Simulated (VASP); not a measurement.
Write the native input for VASP 6.6.1 that does the following.

| Property | Result |
| --- | --- |
| Task | single point |
| Functional | PBE |
| Potentials or basis | VASP PAW PBE potentials, release 64 (Br, Li_sv) |
| Cutoff | 750 eV |
| k mesh | 8 × 8 × 8 |
| Occupations | gaussian, width 0.05 eV |
| Spin | no spin polarisation |
| Dipole correction | no |
| Further INCAR settings | ALGO = Normal; EDIFF = 1e-06; NBANDS = 12 |

The structure of LiBr lies in POSCAR:

```
LiBr
1.0
    0.0000000000      2.7506500000      2.7506500000
    2.7506500000      0.0000000000      2.7506500000
    2.7506500000      2.7506500000      0.0000000000
Br Li
1 1
Direct
    0.5000000000      0.5000000000      0.5000000000
    0.0000000000      0.0000000000      0.0000000000
```

These files were run (other wordings do the same):

INCAR

```
SYSTEM = LiBr
ALGO = Normal ; EDIFF = 1E-6
ENCUT = 750 ; GGA = PE
GGA_COMPAT = .False. ; ISIF = 2
ISMEAR = 0 ; LASPH = .True.
LCHARG = .False. ; LREAL = .False.
LWAVE = .False. ; NBANDS = 12
NELM = 120 ; PREC = Accurate
SIGMA = 0.05
```

KPOINTS

```
k-points
0
Gamma
  8 8 8
  0 0 0
```

Potentials or basis: VASP PAW PBE potentials, release 64 (Br, Li_sv).

Run with:

```sh
$ cat potpaw_PBE.64/Br/POTCAR potpaw_PBE.64/Li_sv/POTCAR > POTCAR
$ mpirun -np 1 vasp_std > vasp.out
```

Results of the run:

The pressure is 0.1 GPa and the band gap on the k mesh is 4.94 eV, direct.

Wall time 16 s on 1 thread of Intel(R) Xeon(R) 6975P-C (Granite Rapids), with other jobs on the host, peak memory 0.21 GiB.
